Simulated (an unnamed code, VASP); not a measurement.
# Two plane-wave programs on ZrTi2B3

```
Zr Ti B
1.0
     3.63774   -0.00009    0.00005
    -0.00014    2.32467   -4.43433
    -0.00016    6.97190    4.43311
Zr Ti B
2 4 6
Direct
  0.49998 0.55613 0.48134
  0.49996 0.05611 0.98135
  0.00002 0.96928 0.34364
  0.99999 0.46928 0.84363
  0.99997 0.46978 0.17666
  0.99999 0.96978 0.67667
  0.50001 0.57329 0.01189
  0.50004 0.07330 0.51190
  0.50002 0.16248 0.27925
  0.49998 0.66248 0.77922
  0.50002 0.76848 0.20740
  0.50003 0.26852 0.70741
```

Change from the starting cell: cell x2, atoms moved at random (sigma 0.1 Å) and cell strained at random (1.5 %), then relaxed without symmetry.

Alike in both runs: functional PBE; k mesh 6 × 4 × 4; occupations gaussian, width 0.2 eV; no spin polarisation.

The unnamed code relaxed the structure, and its values are those at the end. VASP's run is a single point on that final structure, the one shown.

```csv
,VASP,unnamed code
version,VASP 6.6.1,unnamed code
potentials or method,"VASP PAW PBE potentials, release 64 (Zr_sv, Ti_sv, B)","scalar-relativistic, plane waves, PAW"
plane-wave cutoff (eV),500,420
valence electrons in the cell,90,90
```

```csv
,VASP,unnamed code,unnamed code less VASP
gap on the k mesh at the Fermi level (eV),none,none,-
pressure (GPa),0.0,0.0,0.00
rms of the force components (eV/Å),0.004,0.001,-0.0021
```

A gap of «none» marks a metal or a gap that the smearing closes. With one functional, cell and mesh, what is left measures potentials, basis and numerics.

Run times:

|  | unnamed code | VASP |
| --- | --- | --- |
| wall time | 150 s | not given |
| run on | 1 thread | 1 core |
| processor | AMD EPYC 9R45 (Zen 5) | virtual AMD Turin |
| launch command | `dft run input.yaml --threads 1 --pin off --max-ram 2560MiB --backend cpu --events-out ev --progress --plain --runs-dir out` | `mpirun -np 1 vasp_std > vasp.out` |

Each run was timed once on a shared host, so it is rough. The unnamed code's time covers its whole relaxation, of 7 steps. The unnamed code was a development build.
